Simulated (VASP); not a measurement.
# Si12O25 (a cell with a defect) in VASP: notebook

Aim: see how the results for Si12O25 (a cell with a defect) move with the level of theory and the settings. Levels: PBE, PBE0. Tasks: single point.

Program: VASP 6.6.1. These are calculated values, not measurements. Logs are shortened: lines on timing, memory, paths and dates and some standing lists are left out, and cuts for length are marked.

### 1 The cell of the first run

The cell holds a defect, 37 atoms: a = 7.454 Å, b = 7.454 Å, c = 10.042 Å, α = 70.32°, β = 70.32°, γ = 71.37°.

### 2 Single point, PBE

INCAR reads:

```
ALGO = Normal ; EDIFF = 1E-6
ENCUT = 520 ; GGA = PE
GGA_COMPAT = F ; ISIF = 2
ISMEAR = -1 ; LASPH = T
LCHARG = F ; LREAL = Auto
LWAVE = F ; NBANDS = 123
NELECT = 200.0 ; NELM = 120
PREC = Accurate ; SIGMA = 0.01
```

KPOINTS reads:

```
k-points
0
Gamma
  1 1 1
```

POSCAR reads:

```
Si12O25
1.0
   -2.5104095100      4.3481568300      5.5092742100
    5.0208190300      0.0000000000      5.5092742100
    5.0208190300      8.6963136500      0.0000000000
Si O
12 25
Direct
    0.5737859790      0.8235561583     -0.0174514662
    0.9048700806      0.4197632054      0.2855971023
    0.0055080237      0.0059394007      0.2468833733
    0.4655494961      0.4755194727     -0.0137219316
    0.0889876979      0.5736598416      0.4449336454
    0.5940298328      0.0506681555      0.1911292752
    0.4162016477      0.9313923759      0.5232299737
    0.8842332465      0.4117650516      0.7779560906
    0.0198222262     -0.0019242243      0.7358056654
    0.4959077271      0.5040103728      0.5059759349
    0.0332261144      0.5901138881      0.9373877222
    0.6271929653      0.0661444607      0.6758243620
    0.0687406220      0.4621683305      0.3386135912
    0.5769012703      0.9094867162      0.1086010509
    0.0457733324      0.8078543544      0.3864378065
    0.5429830342      0.2803962036      0.1076452217
    0.1813222220      0.0355375592      0.1124823208
    0.6847212738      0.5288545522      0.3678845596
    0.3140633029      0.4866232907      0.4606796242
    0.8097600350      0.9808725645      0.2167038183
    0.4391375624      0.6629869223      0.0471741275
    0.9106517143      0.1891724675      0.3310595322
    0.4355338138      0.0216498194      0.3508061916
    0.9323432424      0.5221955398      0.1158149767
    0.0425106064      0.4439663591      0.8394260500
    0.5886865834      0.9661610560      0.5694163770
    0.1098557800      0.7988098280      0.8426339176
    0.5558792861      0.3047433330      0.6284836202
    0.2081276773      0.0534390818      0.6020393731
    0.6480857553      0.4856207479      0.8369297371
    0.2698297921      0.4739068316      0.9576514925
    0.8621858897      0.9997564659      0.6551662882
    0.4264668156      0.6968893224      0.5692366446
    0.9194647029      0.1741764503      0.8157970788
    0.5044346325     -0.0028959734      0.8436427666
    0.9331627881      0.5115494728      0.6017485178
    0.7958201110     -0.2776346130      0.9134002830
```

Potentials or basis: VASP PAW PBE potentials, release 64 (Si, O).

On the command line:

```sh
$ cat potpaw_PBE.64/Si/POTCAR potpaw_PBE.64/O/POTCAR > POTCAR
$ mpirun -np 1 vasp_gam > vasp.out
```

OUTCAR:

```text
EDIFF = 1E-6
   ENCUT = 520
   GGA = PE
   ISIF = 2
   ISMEAR = -1
   LASPH = T
   LREAL = Auto
   NELECT = 200.0
   NELM = 120
   PREC = Accurate

 ion  position               nearest neighbor table
   1  0.574  0.824  0.983-  37 1.60  14 1.61  21 1.63  35 1.65   4 2.94  12 2.97
   2  0.905  0.420  0.286-  24 1.59  22 1.61  13 1.64  18 1.65   3 3.06   5 3.08  10 3.12
   3  0.006  0.006  0.247-  17 1.54  20 1.66  22 1.68  15 1.69   2 3.06
   4  0.466  0.476  0.986-  31 1.58  16 1.64  21 1.64  30 1.65   1 2.94   8 3.11
   5  0.089  0.574  0.445-  15 1.60  13 1.62  36 1.63  19 1.64   2 3.08  10 3.14
   6  0.594  0.051  0.191-  14 1.60  20 1.61  16 1.62  23 1.63   7 3.07
   7  0.416  0.931  0.523-  23 1.61  29 1.62  26 1.62  33 1.63   9 3.01   6 3.07  12 3.08  10 3.10

   8  0.884  0.412  0.778-  25 1.61  30 1.63  34 1.63  36 1.63  11 3.02   9 3.05   4 3.11
   9  0.020  0.998  0.736-  27 1.61  34 1.61  32 1.63  29 1.63   7 3.01  11 3.02  12 3.04   8 3.05

  10  0.496  0.504  0.506-  18 1.62  19 1.62  28 1.62  33 1.63   7 3.10   2 3.12  12 3.14   5 3.14

  11  0.033  0.590  0.937-  24 1.66  25 1.67  27 1.69  31 1.75  37 1.78   8 3.02   9 3.02
  12  0.627  0.066  0.676-  35 1.62  32 1.62  26 1.63  28 1.63   1 2.97   9 3.04   7 3.08  10 3.14

  13  0.069  0.462  0.339-   5 1.62   2 1.64
  14  0.577  0.909  0.109-   6 1.60   1 1.61
  15  0.046  0.808  0.386-   5 1.60   3 1.69
  16  0.543  0.280  0.108-   6 1.62   4 1.64
  17  0.181  0.036  0.112-   3 1.54
  18  0.685  0.529  0.368-  10 1.62   2 1.65
  19  0.314  0.487  0.461-  10 1.62   5 1.64
  20  0.810  0.981  0.217-   6 1.61   3 1.66
  21  0.439  0.663  0.047-   1 1.63   4 1.64
  22  0.911  0.189  0.331-   2 1.61   3 1.68
  23  0.436  0.022  0.351-   7 1.61   6 1.63
[... 12 lines left out ...]
  36  0.933  0.512  0.602-   5 1.63   8 1.63
  37  0.796  0.722  0.913-   1 1.60  11 1.78

  LATTYP: Found a base centered monoclinic cell.
 ALAT       =    12.1085520629
 B/A-ratio  =     0.7181959996
 C/A-ratio  =     0.8293013073
 COS(beta)  =    -0.4146506542

  Lattice vectors:

 A1 = (   2.5104095100,  -4.3481568300,  -5.5092742100)
 A2 = (  -5.0208190300,   0.0000000000,  -5.5092742100)
 A3 = (   5.0208190300,   8.6963136500,   0.0000000000)

Analysis of symmetry for initial positions (statically):
=====================================================================
 Subroutine PRICEL returns:
 Original cell was already a primitive cell.

 Routine SETGRP: Setting up the symmetry group for a
 base centered monoclinic supercell.

 Subroutine GETGRP returns: Found  1 space group operations
 (whereof  1 operations were pure point group operations)
 out of a pool of  4 trial point group operations.

The static configuration has the point symmetry C_1 .

Analysis of symmetry for dynamics (positions and initial velocities):
=====================================================================
 Subroutine PRICEL returns:
 Original cell was already a primitive cell.

 Routine SETGRP: Setting up the symmetry group for a
 base centered monoclinic supercell.

 Subroutine GETGRP returns: Found  1 space group operations
 (whereof  1 operations were pure point group operations)
 out of a pool of  4 trial point group operations.

The dynamic configuration has the point symmetry C_1 .

 Subroutine INISYM returns: Found  1 space group operations
 (whereof  1 operations are pure point group operations),
 and found     1 'primitive' translations

----------------------------------------------------------------------------------------

                                     Primitive cell

  volume of cell :     481.0987

  direct lattice vectors                    reciprocal lattice vectors
    -2.510409510  4.348156830  5.509274210    -0.099585346  0.057495626  0.090756056
     5.020819030  0.000000000  5.509274210     0.099585346 -0.057495626  0.090756056
     5.020819030  8.696313650  0.000000000     0.049792673  0.086243439 -0.045378028

  length of vectors
     7.453906764  7.453906764 10.041638055     0.146491126  0.146491126  0.109436770

  position of ions in fractional coordinates (direct lattice)
     0.573785979  0.823556158  0.982548534
     0.904870081  0.419763205  0.285597102
     0.005508024  0.005939401  0.246883373
     0.465549496  0.475519473  0.986278068
     0.088987698  0.573659842  0.444933645
     0.594029833  0.050668155  0.191129275
[... 29 lines left out ...]
     0.933162788  0.511549473  0.601748518
     0.795820111  0.722365387  0.913400283

  ion indices of the primitive-cell ions
   primitive index   ion index
                 1           1
                 2           2
                 3           3
                 4           4
                 5           5
                 6           6
[... 29 lines left out ...]
                36          36
                37          37

----------------------------------------------------------------------------------------

 KPOINTS: k-points

Automatic generation of k-mesh.
 Grid dimensions read from file:
 generate k-points for:    1    1    1

 Generating k-lattice:

  Cartesian coordinates                     Fractional coordinates (reciprocal lattice)
    -0.099585346  0.057495626  0.090756056     1.000000000  0.000000000  0.000000000
     0.099585346 -0.057495626  0.090756056    -0.000000000  1.000000000  0.000000000
     0.049792673  0.086243439 -0.045378028     0.000000000  0.000000000  1.000000000

  Length of vectors
     0.146491126  0.146491126  0.109436770

  Shift w.r.t. Gamma in fractional coordinates (k-lattice)
     0.000000000  0.000000000  0.000000000

 Subroutine IBZKPT returns following result:
 ===========================================

 Found      1 irreducible k-points:

 Following reciprocal coordinates:
            Coordinates               Weight
  0.000000  0.000000  0.000000      1.000000
   k-points           NKPTS =      1   k-points in BZ     NKDIM =      1   number of bands    NBANDS=    123
   number of dos      NEDOS =    301   number of ions     NIONS =     37
   total plane-waves  NPLWV = 250880
   dimension x,y,z NGX =    56 NGY =   56 NGZ =   80
   dimension x,y,z NGXF=   112 NGYF=  112 NGZF=  160
   ions per type =              12  25
   NGX,Y,Z   is equivalent  to a cutoff of  12.49, 12.49, 13.24 a.u.
   NGXF,Y,Z  is equivalent  to a cutoff of  24.98, 24.98, 26.49 a.u.
 SYSTEM =  unknown system
   PREC   = accura    normal or accurate (medium, high low for compatibility)
   ISTART =      0    job   : 0-new  1-cont  2-samecut
   ICHARG =      2    charge: 1-file 2-atom 10-const
   ISPIN  =      1    spin polarized calculation?
   LNONCOLLINEAR =      F non collinear calculations
   LSORBIT =      F    spin-orbit coupling
   LASPH  =      T    aspherical Exc in radial PAW
   ENCUT  =  520.0 eV  38.22 Ry    6.18 a.u.  13.86 13.86 18.67*2*pi/ulx,y,z
   NELM   =    120;   NELMIN=  2; NELMDL= -5     # of ELM steps
   EDIFF  = 0.1E-05   stopping-criterion for ELM
   LREAL  =      T    real-space projection
   EDIFFG = 0.1E-04   stopping-criterion for IOM
   NSW    =      0    number of steps for IOM
   IBRION =     -1    ionic relax: 0-MD 1-quasi-New 2-CG
   NFREE  =      0    steps in history (QN), initial steepest desc. (CG)
   ISIF   =      2    stress and relaxation
   ISYM   =      2    0-nonsym 1-usesym 2-fastsym
   POTIM  = 0.5000    time-step for ionic-motion
   TEBEG  =    0.0;   TEEND  =   0.0 temperature during run
   PSTRESS=    0.0 pullay stress
   NELECT =     200.0000    total number of electrons
   NUPDOWN=      -1.0000    fix difference up-down
   EMIN   =  10.00;   EMAX   =-10.00  energy-range for DOS
   EFERMI =   0.00;   METHOD = LEGACY
   ISMEAR =    -1;   SIGMA  =   0.01  broadening in eV -4-tet -1-fermi 0-gaus
   EFERMI_NEDOS =   21; number of points for ismear=-14 and -15
   IALGO  =     38    algorithm
   IMIX   =      4    mixing-type and parameters
     AMIX     =   0.40;   BMIX     =  1.00
     AMIX_MAG =   1.60;   BMIX_MAG =  1.00
  volume/ion in A,a.u.               =      13.00        87.75
  Fermi-wavevector in a.u.,A,eV,Ry     =   1.221819  2.308903 20.311335  1.492841
  Thomas-Fermi vector in A             =   2.356988
   LORBIT       =      0    0 simple, 1 ext, 2 COOP (PROOUT), +10 PAW based schemes
   GGA     = PE    functional components
   LHFCALC =     F    Hartree Fock is set to
   AEXX    =    0.0000 exact exchange contribution
   IVDW    =     0    specifies the selected vdW correction
   LEPSILON=     F    determine dielectric tensor
   LRPA    =     F    only Hartree local field effects (RPA)
 non-spin polarized calculation
  energy-cutoff  :      520.00
  volume of cell :      481.10
 maximum number of plane-waves:      6470
 NGX is ok and might be reduce to    54

 number of electron     199.9999999 magnetization

 Free energy of the ion-electron system (eV)
  ---------------------------------------------------
  ext. energy  EPLUGINS =         0.00000000
  ---------------------------------------------------
  free energy    TOTEN  =      -280.94725068 eV

  energy without entropy =     -280.94725068  energy(sigma->0) =     -280.94725068

 E-fermi :   3.0629     XC(G=0):  -9.1018

 val. band max:        2.7814592239   @ k =   0.0000   0.0000   0.0000
 cond. band min:       6.4373536991   @ k =   0.0000   0.0000   0.0000
 fundamental gap:      3.6558944751
 Fermi energy:         3.0628553029

 k-point     1 :       0.0000    0.0000    0.0000
  band No.  band energies     occupation
      1     -18.8221      2.00000
      2     -18.2854      2.00000
      3     -18.1838      2.00000
      4     -17.9728      2.00000
      5     -17.8665      2.00000
      6     -17.6339      2.00000
[... 104 lines left out ...]
    111       9.9196      0.00000
    112      10.0244      0.00000
 [bands above 112 left out]

------------------------ aborting loop because EDIFF is reached ----------------------------------------

  FORCE on cell =-STRESS in cart. coord.  units (eV):
  Direction    XX          YY          ZZ          XY          YZ          ZX
  --------------------------------------------------------------------------------------
  -------------------------------------------------------------------------------------
  Total       22.9769050     23.1496685     22.7422515      4.3634641     -1.2917062     -0.1293519
  in kB       76.5187670     77.0941123     75.7373129     14.5314130     -4.3017007     -0.4307736
  external PRESSURE =      76.4500641 kB  Pullay stress =       0.0000000 kB

 VOLUME and BASIS-vectors are now :
 -----------------------------------------------------------------------------
  energy-cutoff  :      520.00
  volume of cell :      481.10
      direct lattice vectors                 reciprocal lattice vectors
    -2.510409510  4.348156830  5.509274210    -0.099585346  0.057495626  0.090756056
     5.020819030  0.000000000  5.509274210     0.099585346 -0.057495626  0.090756056
     5.020819030  8.696313650  0.000000000     0.049792673  0.086243439 -0.045378028

 POSITION                                       TOTAL-FORCE (eV/Angst)
 -----------------------------------------------------------------------------------
      7.62769     11.03946      7.69834         0.086094      0.006191     -0.028887
      1.26989      6.41816      7.29777         0.036204     -0.012714      0.027446
      1.25555      2.17093      0.06307         0.100379      0.067385     -0.140303
      6.17070     10.60127      5.18461        -0.009463      0.013260     -0.013132
      4.89078      4.25622      3.65071        -0.031183      0.026100     -0.019030
     -0.27724      4.24505      3.55182         0.004736     -0.016411     -0.025697
[... 29 lines left out ...]
      3.24705      9.29053      7.95932        -0.010806      0.011025      0.005580
      6.21505     11.40357      8.36410        -0.054550      0.023478      0.029953
 -----------------------------------------------------------------------------------
    total drift:                               -0.020116      0.003500      0.014015

  FREE ENERGIE OF THE ION-ELECTRON SYSTEM (eV)
  ---------------------------------------------------
  free  energy   TOTEN  =      -280.9472506777 eV

  energy  without entropy=     -280.9472506777  energy(sigma->0) =     -280.94725068
```

It took 3 min on 1 thread of Intel Xeon 8481C, shared host; peak memory 0.5 GiB.

Results:

| Property | Result |
| --- | --- |
| Free energy | -280.9473 eV |
| Largest force | 0.185 eV/Å |

Forces on the atoms (eV/Å):
```
Si   0.086  0.006 -0.029
Si   0.036 -0.013  0.027
Si   0.100  0.067 -0.140
Si  -0.009  0.013 -0.013
Si  -0.031  0.026 -0.019
Si   0.005 -0.016 -0.026
Si  -0.003  0.003  0.002
Si  -0.005 -0.037 -0.012
Si   0.011 -0.021  0.027
Si   0.020  0.018 -0.017
Si  -0.030  0.035  0.004
Si   0.004 -0.029  0.019
O    0.014 -0.011 -0.012
O   -0.002 -0.016  0.011
O    0.020 -0.049  0.033
O   -0.002 -0.008  0.001
O   -0.109 -0.038  0.125
O   -0.028  0.014  0.009
O    0.021 -0.001  0.000
O   -0.003  0.030  0.027
O    0.004  0.003  0.002
O   -0.035  0.002 -0.028
O   -0.014  0.000  0.010
O   -0.011 -0.014  0.020
O    0.014  0.003  0.010
O    0.022 -0.005 -0.004
O   -0.018  0.018 -0.022
O   -0.017 -0.010 -0.006
O    0.006  0.005 -0.013
O    0.014  0.007 -0.009
O    0.020 -0.032 -0.020
O    0.006  0.020  0.006
O    0.005 -0.016  0.009
O   -0.011 -0.016  0.005
O   -0.016  0.026 -0.014
O   -0.011  0.011  0.006
O   -0.055  0.023  0.030
```

Levels at points of the mesh, in eV from the Fermi level:
```csv
k point,band 98,band 99,band 100,band 101,band 102,band 103
"(0.00, 0.00, 0.00)",-1.58,-0.32,-0.28,3.37,5.60,5.69
```

Caveat: the k points lie up to 0.92 Å⁻¹ apart, too coarse for converged energies, forces and pressures; the cell carries a net charge on a neutralising background, which shifts energy and pressure; the cell is charged against a uniform background, so pressure and absolute levels hang on convention.

(Continued in part 2 of 3.)
